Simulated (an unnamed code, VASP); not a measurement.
**Ti19Al in VASP and in the unnamed code**

```
Ti Al
1.0
     5.72439    0.00000    0.00000
    -2.86219    4.95746    0.00000
     0.00000    0.00000   21.08006
Ti Al
19 1
Cartesian
  0.0000 1.6525 6.1616
  -1.4092 4.1439 6.0999
  2.8622 1.6272 6.0999
  1.4092 4.1439 6.0999
  1.4374 0.8226 8.2511
  0.0000 3.3123 8.2511
  4.2870 0.8226 8.2511
  2.8622 3.3050 8.1681
  0.0000 1.6525 10.6499
  -1.4184 4.1386 10.5154
  2.8622 1.6378 10.5154
  1.4184 4.1386 10.5154
  1.4168 0.8345 12.8715
  0.0000 3.2885 12.8715
  4.3076 0.8345 12.8715
  2.8622 3.3050 12.6960
  -1.4903 4.0970 14.8980
  2.8622 1.7209 14.8980
  1.4903 4.0970 14.8980
  0.0000 1.6525 15.2171
```

Alike in both runs: functional LDA; k mesh 9 × 9 × 1; occupations methfessel-paxton of order 1, width 0.1 eV; no spin polarisation.

The unnamed code relaxed the structure, and its values are those at the end. VASP's run is a single point on that final structure, the one shown.

|  | VASP | unnamed code |
| --- | --- | --- |
| version | VASP 6.6.1 | unnamed code |
| potentials or method | VASP PAW LDA potentials, release 64 (Ti_sv, Al), cutoff 400 eV | scalar-relativistic, plane waves, PAW |
| valence electrons in the cell | 231 | 231 |

VASP gave:

```
gap on the k mesh at the Fermi level (eV) : none
rms of the force components (eV/Å)        : 0.008
```

Q: Which values does the unnamed code return?

A: gap on the k mesh at the Fermi level (eV): none; rms of the force components (eV/Å): 0.003.

LDA's correlation is that of Perdew and Zunger in VASP and of Perdew and Wang (1992) in the unnamed code. A gap of «none» marks a metal or a gap that the smearing closes. The unnamed code's warnings: vacuum below fermi, vacuum density over bound, xc potential rough in thin density.

Cost of the runs:

- unnamed code: 88 s of wall time on 4 threads of an Intel Xeon 6975P-C (Granite Rapids), started by `dft run input.yaml --threads 4 --pin off --max-ram 10240MiB --backend cpu --events-out ev --progress --plain --runs-dir out`.

Each run was timed once on a host shared with other jobs, which can slow it. The unnamed code's time covers its whole relaxation, of 3 steps. The unnamed code was a development build. These times show the scale of the cost.
